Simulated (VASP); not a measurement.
Crystal: HoS4.

```
Ho S
1.0
     4.82965    0.00000    0.00000
    -2.41482    4.18260    0.00000
     0.00000    0.00000    5.71811
Ho S
1 4
Cartesian
  0.0000 0.0000 2.8591
  2.4148 0.0000 2.8591
  -1.2074 2.0913 2.8591
  1.2074 2.0913 2.8591
  0.0000 0.0000 0.0000
```

The cell was generated, and may not be a known phase.

- Program: VASP 6.6.1
- Task: relaxation of cell and atoms
- Functional: PBE
- Potentials or basis: VASP PAW PBE potentials, release 64 (Ho_3, S), 4f in core
- Cutoff: 500 eV
- k mesh: 6 × 6 × 4
- Occupations: gaussian, width 0.1 eV
- Spin: no spin polarisation

At the start: pressure 20.9 GPa; volume 23.10 Å³/atom.

Q: Where does the relaxation end?

A: Over 6 steps the energy falls by 541.0 meV/atom and the volume is 27.17 Å³/atom (+17.6 %); space group P6/mmm (No. 191, to 0.1 Å) before and after.

Step by step:
```
step  energy change (eV)  largest force (eV/Å)  pressure (GPa)  volume (Å³)
   1              0.0000                0.0000           20.92       115.51
   2             -1.5821                0.0000           -7.36       170.21
   3             -2.5837                0.0000           -1.90       143.83
   4             -2.5839                0.0000           -1.67       143.24
   5             -2.6880                0.0000           -0.73       138.26
   6             -2.7049                0.0000           -0.11       135.83
```

Final structure:
```
Ho S
1.0
     5.43050    0.00000    0.00000
    -2.71525    4.70295    0.00000
     0.00000    0.00000    5.31847
Ho S
1 4
Direct
  0.00000 0.00000 0.50000
  0.50000 0.00000 0.50000
  0.00000 0.50000 0.50000
  0.50000 0.50000 0.50000
  0.00000 0.00000 0.00000
```

Caveat: the volume moved by over 15 % at a fixed basis, so the end points are rough; the run has no spin polarisation.

Timing: the PBE cell relaxation behind this (5 atoms in its input) needed 5.1 min on one MPI rank of Intel Xeon Platinum 8488C (Sapphire Rapids). The command was `mpirun -np 1 vasp_std > vasp.out`. The host was shared with other jobs, which can slow a run.
